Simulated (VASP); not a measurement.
# LaO3 (ReO3 type) (Pm-3m) in VASP: further runs

LaO3 (ReO3 type) is run at these levels: PBE; tasks: single point.

Program: VASP 6.6.1. These are calculated values, not measurements. Logs are shortened: lines on timing, memory, paths and dates and some standing lists are left out, and cuts for length are marked.

## Step 1: The cell of the first run

It takes space group Pm-3m (No. 221, cubic). The conventional cell has a = 4.521 Å, b = 4.521 Å, c = 4.521 Å, α = 90.00°, β = 90.00°, γ = 90.00°. La (site symmetry m-3m) has 6 O at 2.26 Å within 3.0 Å. Within 3.0 Å of O (site symmetry 4/mmm) lie 2 La at 2.26 Å.

## Step 2: Single point, PBE

Input file INCAR:

```
SYSTEM = LaO3
PREC     = Accurate       ! precision mode
ENCUT    = 520            ! plane-wave cutoff, eV
EDIFF    = 1E-7           ! SCF threshold, eV
ISMEAR   = -1             ! smearing method
SIGMA    = 0.06122561905347299 ! smearing width, eV
LREAL    = .False.        ! projectors in reciprocal space
LASPH    = .True.         ! aspherical terms in the spheres
NELM     = 60             ! most SCF steps
ALGO     = Normal         ! electronic algorithm
ISIF     = 2              ! what is computed and relaxed
LWAVE    = .False.        ! write WAVECAR
LCHARG   = .False.        ! write CHGCAR
GGA      = PE             ! functional
NBANDS   = 22             ! bands
```

Input file KPOINTS:

```
regular mesh
0
Gamma
  8 8 8
  0 0 0
```

Input file POSCAR:

```
LaO3
1.0
    4.5209709402      0.0000000000      0.0000000000
    0.0000000000      4.5209709402      0.0000000000
    0.0000000000      0.0000000000      4.5209709402
La O
1 3
Direct
    0.0000000000      0.0000000000      0.0000000000
    0.5000000000      0.0000000000      0.0000000000
    0.0000000000      0.5000000000      0.0000000000
    0.0000000000      0.0000000000      0.5000000000
```

Potentials or basis: VASP PAW PBE potentials, release 64 (La, O).

On the command line:

```sh
cat potpaw_PBE.64/La/POTCAR potpaw_PBE.64/O/POTCAR > POTCAR
mpirun -np 1 vasp_std > vasp.out
```

OUTCAR:

```text
SYSTEM = LaO3
   PREC = Accurate
   ENCUT = 520
   EDIFF = 1E-7
   ISMEAR = -1
   LREAL = .False.
   LASPH = .True.
   NELM = 60
   ISIF = 2
   GGA = PE

 ion  position               nearest neighbor table
   1  0.000  0.000  0.000-   2 2.26   3 2.26   4 2.26   4 2.26   3 2.26   2 2.26
   2  0.500  0.000  0.000-   1 2.26   1 2.26
   3  0.000  0.500  0.000-   1 2.26   1 2.26
   4  0.000  0.000  0.500-   1 2.26   1 2.26

  LATTYP: Found a simple cubic cell.
 ALAT       =     4.5209709402

  Lattice vectors:

 A1 = (   4.5209709402,   0.0000000000,   0.0000000000)
 A2 = (   0.0000000000,   4.5209709402,   0.0000000000)
 A3 = (   0.0000000000,   0.0000000000,   4.5209709402)

Analysis of symmetry for initial positions (statically):
=====================================================================
 Subroutine PRICEL returns:
 Original cell was already a primitive cell.

 Routine SETGRP: Setting up the symmetry group for a
 simple cubic supercell.

 Subroutine GETGRP returns: Found 48 space group operations
 (whereof 48 operations were pure point group operations)
 out of a pool of 48 trial point group operations.

The static configuration has the point symmetry O_h .

Analysis of symmetry for dynamics (positions and initial velocities):
=====================================================================
 Subroutine PRICEL returns:
 Original cell was already a primitive cell.

 Routine SETGRP: Setting up the symmetry group for a
 simple cubic supercell.

 Subroutine GETGRP returns: Found 48 space group operations
 (whereof 48 operations were pure point group operations)
 out of a pool of 48 trial point group operations.

The dynamic configuration has the point symmetry O_h .

 Subroutine INISYM returns: Found 48 space group operations
 (whereof 48 operations are pure point group operations),
 and found     1 'primitive' translations

----------------------------------------------------------------------------------------

                                     Primitive cell

  volume of cell :      92.4049

  direct lattice vectors                    reciprocal lattice vectors
     4.520970940  0.000000000  0.000000000     0.221191424  0.000000000  0.000000000
     0.000000000  4.520970940  0.000000000     0.000000000  0.221191424  0.000000000
     0.000000000  0.000000000  4.520970940     0.000000000  0.000000000  0.221191424

  length of vectors
     4.520970940  4.520970940  4.520970940     0.221191424  0.221191424  0.221191424

[... 80 lines left out ...]
   LSORBIT =      F    spin-orbit coupling
   LASPH  =      T    aspherical Exc in radial PAW
   ENCUT  =  520.0 eV  38.22 Ry    6.18 a.u.   8.41  8.41  8.41*2*pi/ulx,y,z
   NELM   =     60;   NELMIN=  2; NELMDL= -5     # of ELM steps
   EDIFF  = 0.1E-06   stopping-criterion for ELM
   LREAL  =      F    real-space projection
   EDIFFG = 0.1E-05   stopping-criterion for IOM
   NSW    =      0    number of steps for IOM
   IBRION =     -1    ionic relax: 0-MD 1-quasi-New 2-CG
   NFREE  =      0    steps in history (QN), initial steepest desc. (CG)
   ISIF   =      2    stress and relaxation
   ISYM   =      2    0-nonsym 1-usesym 2-fastsym
   POTIM  = 0.5000    time-step for ionic-motion
   TEBEG  =    0.0;   TEEND  =   0.0 temperature during run
   PSTRESS=    0.0 pullay stress
   NELECT =      29.0000    total number of electrons
   NUPDOWN=      -1.0000    fix difference up-down
   EMIN   =  10.00;   EMAX   =-10.00  energy-range for DOS
   EFERMI =   0.00;   METHOD = LEGACY
   ISMEAR =    -1;   SIGMA  =   0.06  broadening in eV -4-tet -1-fermi 0-gaus
   EFERMI_NEDOS =   21; number of points for ismear=-14 and -15
   IALGO  =     38    algorithm
   IMIX   =      4    mixing-type and parameters
     AMIX     =   0.40;   BMIX     =  1.00
     AMIX_MAG =   1.60;   BMIX_MAG =  1.00
  volume/ion in A,a.u.               =      23.10       155.89
  Fermi-wavevector in a.u.,A,eV,Ry     =   1.112523  2.102364 16.840041  1.237708
  Thomas-Fermi vector in A             =   2.249098
   LORBIT       =      0    0 simple, 1 ext, 2 COOP (PROOUT), +10 PAW based schemes
   GGA     = PE    functional components
[... 5 lines left out ...]
 non-spin polarized calculation
  energy-cutoff  :      520.00
  volume of cell :       92.40
 maximum number of plane-waves:      2517
 NGX is ok and might be reduce to    36
   NGX = 17   NGY = 17   NGZ = 17

 number of electron      29.0000006 magnetization

 Free energy of the ion-electron system (eV)
  ---------------------------------------------------
  ext. energy  EPLUGINS =         0.00000000
  ---------------------------------------------------
  free energy    TOTEN  =       -23.75467750 eV

  energy without entropy =      -23.63625545  energy(sigma->0) =      -23.69546648

 E-fermi :  -1.1453     XC(G=0):  -7.5099

 val. band max:       -1.1455589246   @ k =   0.5000   0.3750   0.1250
 cond. band min:      -1.1301203687   @ k =   0.3750   0.3750   0.1250
 fundamental gap:      0.0154385559
 Fermi energy:        -1.1452896044

 k-point     1 :       0.0000    0.0000    0.0000
  band No.  band energies     occupation
      1     -30.0582      2.00000
      2     -16.9270      2.00000
      3     -16.9270      2.00000
      4     -16.4599      2.00000
      5     -14.3553      2.00000
      6     -14.3553      2.00000
[... 589 lines left out ...]
     21       5.4146      0.00000
     22       5.4460      0.00000

 [... further k-points ...]

------------------------ aborting loop because EDIFF is reached ----------------------------------------

  FORCE on cell =-STRESS in cart. coord.  units (eV):
  Direction    XX          YY          ZZ          XY          YZ          ZX
  --------------------------------------------------------------------------------------
  -------------------------------------------------------------------------------------
  Total       -0.5885507     -0.5885507     -0.5885507     -0.0000000      0.0000000     -0.0000000
  in kB      -10.2046781    -10.2046781    -10.2046781     -0.0000000      0.0000000     -0.0000000
  external PRESSURE =     -10.2046781 kB  Pullay stress =       0.0000000 kB

 VOLUME and BASIS-vectors are now :
 -----------------------------------------------------------------------------
  energy-cutoff  :      520.00
  volume of cell :       92.40
      direct lattice vectors                 reciprocal lattice vectors
     4.520970940  0.000000000  0.000000000     0.221191424  0.000000000  0.000000000
     0.000000000  4.520970940  0.000000000     0.000000000  0.221191424  0.000000000
     0.000000000  0.000000000  4.520970940     0.000000000  0.000000000  0.221191424

 POSITION                                       TOTAL-FORCE (eV/Angst)
 -----------------------------------------------------------------------------------
      0.00000      0.00000      0.00000         0.000000      0.000000      0.000000
      2.26049      0.00000      0.00000         0.000000      0.000000      0.000000
      0.00000      2.26049      0.00000         0.000000      0.000000      0.000000
      0.00000      0.00000      2.26049         0.000000      0.000000      0.000000
 -----------------------------------------------------------------------------------
    total drift:                                0.000000      0.000000     -0.000000

  FREE ENERGIE OF THE ION-ELECTRON SYSTEM (eV)
  ---------------------------------------------------
  free  energy   TOTEN  =       -23.7546775036 eV

  energy  without entropy=      -23.6362554486  energy(sigma->0) =      -23.69546648
```

OSZICAR:

```text
N       E                     dE             d eps       ncg     rms          rms(c)
DAV:   1     0.353061374144E+03    0.35306E+03   -0.11578E+04  1548   0.164E+03
DAV:   2     0.449490410005E+02   -0.30811E+03   -0.26573E+03  2112   0.314E+02
DAV:   3    -0.223615175852E+02   -0.67311E+02   -0.66065E+02  2250   0.196E+02
DAV:   4    -0.252183302091E+02   -0.28568E+01   -0.27196E+01  2422   0.367E+01
DAV:   5    -0.253609372571E+02   -0.14261E+00   -0.14085E+00  2410   0.660E+00    0.923E+00
DAV:   6    -0.238723229892E+02    0.14886E+01   -0.99214E+00  2376   0.196E+01    0.500E+00
DAV:   7    -0.237379634638E+02    0.13436E+00   -0.83740E-01  2520   0.105E+01    0.291E+00
DAV:   8    -0.237327114084E+02    0.52521E-02   -0.81212E-02  2336   0.195E+00    0.138E+00
DAV:   9    -0.237491370334E+02   -0.16426E-01   -0.47816E-02  2348   0.137E+00    0.278E-01
DAV:  10    -0.237544091475E+02   -0.52721E-02   -0.16119E-02  2390   0.790E-01    0.170E-01
DAV:  11    -0.237546926243E+02   -0.28348E-03   -0.65578E-03  2510   0.532E-01    0.485E-02
DAV:  12    -0.237546718142E+02    0.20810E-04   -0.45962E-04  2516   0.162E-01    0.151E-02
DAV:  13    -0.237546764631E+02   -0.46489E-05   -0.40931E-05  2852   0.413E-02    0.899E-03
DAV:  14    -0.237546774601E+02   -0.99697E-06   -0.62754E-06  2552   0.181E-02    0.202E-03
DAV:  15    -0.237546775036E+02   -0.43513E-07   -0.30048E-07  2232   0.420E-03
   1 F= -.23754678E+02 E0= -.23695466E+02  d E =-.118422E+00
```

Run time: 60 s. Hardware: 1 thread of Intel Xeon Platinum 8259CL at 2.50GHz (Skylake/Cascade Lake), shared host; peak memory 0.25 GiB.

What came out:

* Free energy: -23.7547 eV
* Pressure: -1.0 GPa

Levels at points of the mesh, in eV from the Fermi level:
```tsv
k point	band 10	band 11	band 12	band 13	band 14	band 15	band 16	band 17	band 18	band 19
(0.00, 0.00, 0.00)	-0.66	-0.46	-0.46	-0.46	0.52	0.52	0.52	6.28	6.54	6.61
(0.50, 0.00, 0.00)	-0.88	-0.66	-0.56	-0.56	-0.56	0.44	0.44	6.26	6.39	6.39
(0.50, 0.50, 0.00)	-1.90	-0.86	-0.86	-0.59	-0.59	0.18	0.32	6.21	6.24	6.28
(0.50, 0.50, 0.50)	-1.86	-1.86	-1.86	-1.38	0.19	0.19	0.19	6.11	6.21	6.21
```

Caveat: spin-orbit coupling is left out, which moves the levels of the heavy elements; an odd number of electrons without spin polarisation forces a metal; a magnetic or distorted state may lie lower.

(Part 1 of 2 ends here.)
